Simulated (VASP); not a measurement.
# B2P3 (P3m1) in VASP: single point with PBE

Aim: the single point of B2P3 with PBE.

Program: VASP 6.6.1. These are calculated values, not measurements. Logs are shortened: lines on timing, memory, paths and dates and some standing lists are left out, and cuts for length are marked.

## (1) The cell of the first run

The structure is trigonal, space group P3m1 (No. 156). The conventional cell has a = 3.260 Å, b = 3.260 Å, c = 13.665 Å, α = 90.00°, β = 90.00°, γ = 120.00°. B (site symmetry 3m) has 4 P at 1.97 to 1.99 Å within 2.6 Å. B (site symmetry 3m) has 4 P at 1.97 to 2.00 Å within 2.6 Å. B (site symmetry 3m) has 4 P at 1.97 to 1.99 Å within 2.6 Å. Within 2.6 Å of B (site symmetry 3m) lie 4 P at 1.97 to 1.99 Å. Within 2.6 Å of P (site symmetry 3m) lie 1 B at 1.97 Å and 3 P at 2.22 Å. Within 2.6 Å of P (site symmetry 3m) lie 4 B at 1.97 to 1.99 Å. P (site symmetry 3m) has 4 B at 1.97 to 1.99 Å within 2.6 Å. Within 2.6 Å of P (site symmetry 3m) lie 4 B at 1.97 to 1.99 Å.

## (2) Single point, PBE

INCAR

```
SYSTEM = B2P3
PREC     = Accurate       ! precision mode
ENCUT    = 500            ! plane-wave cutoff, eV
EDIFF    = 1E-6           ! SCF threshold, eV
ISMEAR   = 0              ! smearing method
SIGMA    = 0.2            ! smearing width, eV
LREAL    = .False.        ! projectors in reciprocal space
LASPH    = .True.         ! aspherical terms in the spheres
NELM     = 120            ! most SCF steps
ALGO     = Normal         ! electronic algorithm
ISIF     = 2              ! what is computed and relaxed
LWAVE    = .False.        ! write WAVECAR
LCHARG   = .False.        ! write CHGCAR
GGA      = PE             ! functional
NBANDS   = 32             ! bands
GGA_COMPAT= .False.
```

KPOINTS

```
regular mesh
0
Gamma
  6 6 2
  0 0 0
```

POSCAR

```
B2P3
1.0
    3.2604778775      0.0000000000      0.0000000000
   -1.6302389388      2.8236566704      0.0000000000
    0.0000000000      0.0000000000     13.6645428577
B P
4 6
Direct
    0.3333333333      0.6666666667      0.1856858373
    0.3333333333      0.6666666667      0.7602788722
    0.6666666667      0.3333333333      0.3770867682
    0.0000000000      0.0000000000      0.5687895755
    0.3333333333      0.6666666667      0.0418184428
    0.3333333333      0.6666666667      0.6163018899
    0.6666666667      0.3333333333      0.2326864584
    1.0000000000      1.0000000000      0.4246427186
    0.6666666667      0.3333333333      0.8090834766
    0.0000000000      1.0000000000      0.9556259606
```

Potentials or basis: VASP PAW PBE potentials, release 64 (B, P).

On the command line:

```console
$ cat potpaw_PBE.64/B/POTCAR potpaw_PBE.64/P/POTCAR > POTCAR
$ mpirun -np 1 vasp_std > vasp.out
```

OUTCAR:

```text
SYSTEM = B2P3
   PREC = Accurate
   ENCUT = 500
   EDIFF = 1E-6
   ISMEAR = 0
   LREAL = .False.
   LASPH = .True.
   NELM = 120
   ISIF = 2
   GGA = PE

 ion  position               nearest neighbor table
   1  0.333  0.667  0.186-   5 1.97   7 1.99   7 1.99   7 1.99
   2  0.333  0.667  0.760-   6 1.97   9 2.00   9 2.00   9 2.00
   3  0.667  0.333  0.377-   7 1.97   8 1.99   8 1.99   8 1.99
   4  0.000  0.000  0.569-   8 1.97   6 1.99   6 1.99   6 1.99
   5  0.333  0.667  0.042-   1 1.97  10 2.22  10 2.22  10 2.22
   6  0.333  0.667  0.616-   2 1.97   4 1.99   4 1.99   4 1.99
   7  0.667  0.333  0.233-   3 1.97   1 1.99   1 1.99   1 1.99
   8  0.000  0.000  0.425-   4 1.97   3 1.99   3 1.99   3 1.99
   9  0.667  0.333  0.809-   2 2.00   2 2.00   2 2.00  10 2.75  10 2.75  10 2.75
  10  0.000  0.000  0.956-   5 2.22   5 2.22   5 2.22   9 2.75   9 2.75   9 2.75

  LATTYP: Found a hexagonal cell.
 ALAT       =     3.2604778775
 C/A-ratio  =     4.1909632180

  Lattice vectors:

 A1 = (   3.2604778775,   0.0000000000,   0.0000000000)
 A2 = (  -1.6302389388,   2.8236566704,   0.0000000000)
 A3 = (   0.0000000000,   0.0000000000,  13.6645428577)

Analysis of symmetry for initial positions (statically):
=====================================================================
 Subroutine PRICEL returns:
 Original cell was already a primitive cell.

 Routine SETGRP: Setting up the symmetry group for a
 hexagonal supercell.

 Subroutine GETGRP returns: Found  6 space group operations
 (whereof  6 operations were pure point group operations)
 out of a pool of 24 trial point group operations.

The static configuration has the point symmetry C_3v.

Analysis of symmetry for dynamics (positions and initial velocities):
=====================================================================
 Subroutine PRICEL returns:
 Original cell was already a primitive cell.

 Routine SETGRP: Setting up the symmetry group for a
 hexagonal supercell.

 Subroutine GETGRP returns: Found  6 space group operations
 (whereof  6 operations were pure point group operations)
 out of a pool of 24 trial point group operations.

The dynamic configuration has the point symmetry C_3v.

 Subroutine INISYM returns: Found  6 space group operations
 (whereof  6 operations are pure point group operations),
 and found     1 'primitive' translations

----------------------------------------------------------------------------------------

                                     Primitive cell

  volume of cell :     125.8022

  direct lattice vectors                    reciprocal lattice vectors
     3.260477878  0.000000000  0.000000000     0.306703507  0.177075352  0.000000000
    -1.630238939  2.823656670  0.000000000     0.000000000  0.354150705  0.000000000
     0.000000000  0.000000000 13.664542858     0.000000000  0.000000000  0.073182104

  length of vectors
     3.260477878  3.260477878 13.664542858     0.354150705  0.354150705  0.073182104

  position of ions in fractional coordinates (direct lattice)
     0.333333333  0.666666667  0.185685837
     0.333333333  0.666666667  0.760278872
     0.666666667  0.333333333  0.377086768
     0.000000000  0.000000000  0.568789575
     0.333333333  0.666666667  0.041818443
     0.333333333  0.666666667  0.616301890
     0.666666667  0.333333333  0.232686458
     0.000000000  0.000000000  0.424642719
     0.666666667  0.333333333  0.809083477
     0.000000000  0.000000000  0.955625961

  ion indices of the primitive-cell ions
   primitive index   ion index
                 1           1
                 2           2
                 3           3
                 4           4
                 5           5
                 6           6
                 7           7
                 8           8
                 9           9
                10          10

----------------------------------------------------------------------------------------

 KPOINTS: regular mesh

Automatic generation of k-mesh.
 Grid dimensions read from file:
 generate k-points for:    6    6    2

 Generating k-lattice:

  Cartesian coordinates                     Fractional coordinates (reciprocal lattice)
     0.051117251  0.029512559  0.000000000     0.166666667  0.000000000  0.000000000
     0.000000000  0.059025117  0.000000000     0.000000000  0.166666667  0.000000000
     0.000000000  0.000000000  0.036591052     0.000000000  0.000000000  0.500000000

  Length of vectors
     0.059025117  0.059025117  0.036591052

  Shift w.r.t. Gamma in fractional coordinates (k-lattice)
     0.000000000  0.000000000  0.000000000

 Subroutine IBZKPT returns following result:
 ===========================================

 Found     14 irreducible k-points:

 Following reciprocal coordinates:
            Coordinates               Weight
  0.000000  0.000000  0.000000      1.000000
  0.166667  0.000000  0.000000      6.000000
  0.333333  0.000000  0.000000      6.000000
  0.500000  0.000000  0.000000      3.000000
  0.166667  0.166667  0.000000      6.000000
  0.333333  0.166667  0.000000     12.000000
  0.333333  0.333333  0.000000      2.000000
  0.000000  0.000000  0.500000      1.000000
  0.166667  0.000000  0.500000      6.000000
  0.333333  0.000000  0.500000      6.000000
  0.500000  0.000000  0.500000      3.000000
  0.166667  0.166667  0.500000      6.000000
  0.333333  0.166667  0.500000     12.000000
  0.333333  0.333333  0.500000      2.000000
   k-points           NKPTS =     14   k-points in BZ     NKDIM =     14   number of bands    NBANDS=     32
   number of dos      NEDOS =    301   number of ions     NIONS =     10
   total plane-waves  NPLWV =  57600
   dimension x,y,z NGX =    24 NGY =   24 NGZ =  100
   dimension x,y,z NGXF=    48 NGYF=   48 NGZF=  200
   ions per type =               4   6
   NGX,Y,Z   is equivalent  to a cutoff of  12.24, 12.24, 12.17 a.u.
   NGXF,Y,Z  is equivalent  to a cutoff of  24.47, 24.47, 24.33 a.u.
 SYSTEM =  B2P3
   PREC   = accura    normal or accurate (medium, high low for compatibility)
   ISTART =      0    job   : 0-new  1-cont  2-samecut
   ICHARG =      2    charge: 1-file 2-atom 10-const
   ISPIN  =      1    spin polarized calculation?
   LNONCOLLINEAR =      F non collinear calculations
   LSORBIT =      F    spin-orbit coupling
   LASPH  =      T    aspherical Exc in radial PAW
   ENCUT  =  500.0 eV  36.75 Ry    6.06 a.u.   5.94  5.94 24.91*2*pi/ulx,y,z
   NELM   =    120;   NELMIN=  2; NELMDL= -5     # of ELM steps
   EDIFF  = 0.1E-05   stopping-criterion for ELM
   LREAL  =      F    real-space projection
   EDIFFG = 0.1E-04   stopping-criterion for IOM
   NSW    =      0    number of steps for IOM
   IBRION =     -1    ionic relax: 0-MD 1-quasi-New 2-CG
   NFREE  =      0    steps in history (QN), initial steepest desc. (CG)
   ISIF   =      2    stress and relaxation
   ISYM   =      2    0-nonsym 1-usesym 2-fastsym
   POTIM  = 0.5000    time-step for ionic-motion
   TEBEG  =    0.0;   TEEND  =   0.0 temperature during run
   PSTRESS=    0.0 pullay stress
   NELECT =      42.0000    total number of electrons
   NUPDOWN=      -1.0000    fix difference up-down
   EMIN   =  10.00;   EMAX   =-10.00  energy-range for DOS
   EFERMI =   0.00;   METHOD = LEGACY
   ISMEAR =     0;   SIGMA  =   0.20  broadening in eV -4-tet -1-fermi 0-gaus
   EFERMI_NEDOS =   21; number of points for ismear=-14 and -15
   IALGO  =     38    algorithm
   IMIX   =      4    mixing-type and parameters
     AMIX     =   0.40;   BMIX     =  1.00
     AMIX_MAG =   1.60;   BMIX_MAG =  1.00
  volume/ion in A,a.u.               =      12.58        84.90
  Fermi-wavevector in a.u.,A,eV,Ry     =   1.135695  2.146153 17.548847  1.289804
  Thomas-Fermi vector in A             =   2.272400
   LORBIT       =      0    0 simple, 1 ext, 2 COOP (PROOUT), +10 PAW based schemes
   GGA     = PE    functional components
   LHFCALC =     F    Hartree Fock is set to
   AEXX    =    0.0000 exact exchange contribution
   IVDW    =     0    specifies the selected vdW correction
   LEPSILON=     F    determine dielectric tensor
   LRPA    =     F    only Hartree local field effects (RPA)
 non-spin polarized calculation
 Gauss-broadening in eV      SIGMA  =   0.20
  energy-cutoff  :      500.00
  volume of cell :      125.80
 maximum number of plane-waves:      3222
 NGX is ok and might be reduce to    24

 number of electron      41.9999993 magnetization

 Free energy of the ion-electron system (eV)
  ---------------------------------------------------
  ext. energy  EPLUGINS =         0.00000000
  ---------------------------------------------------
  free energy    TOTEN  =       -61.28910375 eV

  energy without entropy =      -61.26926476  energy(sigma->0) =      -61.27918425

 E-fermi :   8.4117     XC(G=0): -10.8770

 val. band max:        8.3014877513   @ k =   0.1667   0.0000   0.0000
 cond. band min:       8.4509771096   @ k =   0.5000   0.0000   0.0000
 fundamental gap:      0.1494893583
 Fermi energy:         8.4117038932

 k-point     1 :       0.0000    0.0000    0.0000
  band No.  band energies     occupation
      1      -8.5480      2.00000
      2      -7.3883      2.00000
      3      -6.8422      2.00000
      4      -5.5795      2.00000
      5      -4.9231      2.00000
      6      -1.5455      2.00000
[... 24 lines left out ...]
     31      11.8032      0.00000
     32      12.2780      0.00000

 k-point     2 :       0.1667    0.0000    0.0000
  band No.  band energies     occupation
      1      -8.0970      2.00000
      2      -6.9641      2.00000
      3      -6.4198      2.00000
      4      -5.1740      2.00000
      5      -4.5176      2.00000
      6      -1.2801      2.00000
[... 24 lines left out ...]
     31      12.7719      0.00000
     32      13.1317      0.00000
[... 383 lines left out ...]
     31      13.2024      0.00000
     32      13.9134      0.00000

 k-point    14 :       0.3333    0.3333    0.5000
  band No.  band energies     occupation
      1      -4.1893      2.00000
      2      -3.7837      2.00000
      3      -3.6303      2.00000
      4      -3.4252      2.00000
      5      -3.0880      2.00000
      6      -2.3520      2.00000
[... 24 lines left out ...]
     31      15.0633      0.00000
     32      15.2871      0.00000

------------------------ aborting loop because EDIFF is reached ----------------------------------------

  FORCE on cell =-STRESS in cart. coord.  units (eV):
  Direction    XX          YY          ZZ          XY          YZ          ZX
  --------------------------------------------------------------------------------------
  -------------------------------------------------------------------------------------
  Total        0.2772438      0.2772438     -0.7265499     -0.0000000      0.0000000      0.0000000
  in kB        3.5308896      3.5308896     -9.2531116     -0.0000000      0.0000000      0.0000000
  external PRESSURE =      -0.7304441 kB  Pullay stress =       0.0000000 kB

 VOLUME and BASIS-vectors are now :
 -----------------------------------------------------------------------------
  energy-cutoff  :      500.00
  volume of cell :      125.80
      direct lattice vectors                 reciprocal lattice vectors
     3.260477878  0.000000000  0.000000000     0.306703507  0.177075352  0.000000000
    -1.630238939  2.823656670  0.000000000     0.000000000  0.354150705  0.000000000
     0.000000000  0.000000000 13.664542858     0.000000000  0.000000000  0.073182104

 POSITION                                       TOTAL-FORCE (eV/Angst)
 -----------------------------------------------------------------------------------
     -0.00000      1.88244      2.53731         0.000000     -0.000000     -0.011967
     -0.00000      1.88244     10.38886        -0.000000     -0.000000      0.027570
      1.63024      0.94122      5.15272         0.000000     -0.000000     -0.006737
      0.00000      0.00000      7.77225        -0.000000     -0.000000      0.003971
     -0.00000      1.88244      0.57143        -0.000000      0.000000     -0.141929
     -0.00000      1.88244      8.42148         0.000000     -0.000000     -0.005914
      1.63024      0.94122      3.17955        -0.000000     -0.000000     -0.001483
      0.00000      0.00000      5.80255         0.000000     -0.000000      0.008494
      1.63024      0.94122     11.05576        -0.000000     -0.000000     -0.011161
      0.00000      0.00000     13.05819        -0.000000     -0.000000      0.139155
 -----------------------------------------------------------------------------------
    total drift:                                0.000000      0.000000     -0.000011

  FREE ENERGIE OF THE ION-ELECTRON SYSTEM (eV)
  ---------------------------------------------------
  free  energy   TOTEN  =       -61.2891037463 eV

  energy  without entropy=      -61.2692647613  energy(sigma->0) =      -61.27918425
```

It took 83 s on 1 thread of Intel Xeon 8481C, shared host; peak memory 0.23 GiB.

What came out:

* Free energy: -61.2891 eV
* Pressure: -0.1 GPa
* Largest force: 0.142 eV/Å
* Band gap on the k mesh: zero (bands 21 and 22 overlap by 1.56 eV)

Forces in eV/Å, atoms in the order of the input:
```
B    0.000  0.000 -0.012
B    0.000  0.000  0.028
B    0.000  0.000 -0.007
B    0.000  0.000  0.004
P    0.000  0.000 -0.142
P    0.000  0.000 -0.006
P    0.000  0.000 -0.001
P    0.000  0.000  0.008
P    0.000  0.000 -0.011
P    0.000  0.000  0.139
```

Levels at points of the mesh, in eV from the Fermi level:
| k point | band 18 | band 19 | band 20 | band 21 | band 22 | band 23 | band 24 | band 25 |
| --- | --- | --- | --- | --- | --- | --- | --- | --- |
| (0.00, 0.00, 0.00) | -1.40 | -0.97 | -0.97 | 1.12 | 1.43 | 1.43 | 1.80 | 2.40 |
| (0.50, 0.00, 0.00) | -3.29 | -3.27 | -2.74 | -2.00 | 0.04 | 0.58 | 1.30 | 1.40 |
| (0.00, 0.00, 0.50) | -1.59 | -0.93 | -0.93 | 1.36 | 1.36 | 1.51 | 1.92 | 2.40 |
| (0.50, 0.00, 0.50) | -3.96 | -3.59 | -2.60 | -1.67 | -0.20 | 0.60 | 0.90 | 1.47 |

Caveat: the k points lie up to 0.37 Å⁻¹ apart, too coarse for converged energies and pressures of a metal.

The gap in the log of VASP goes by the Fermi energy; the results here count the filled bands.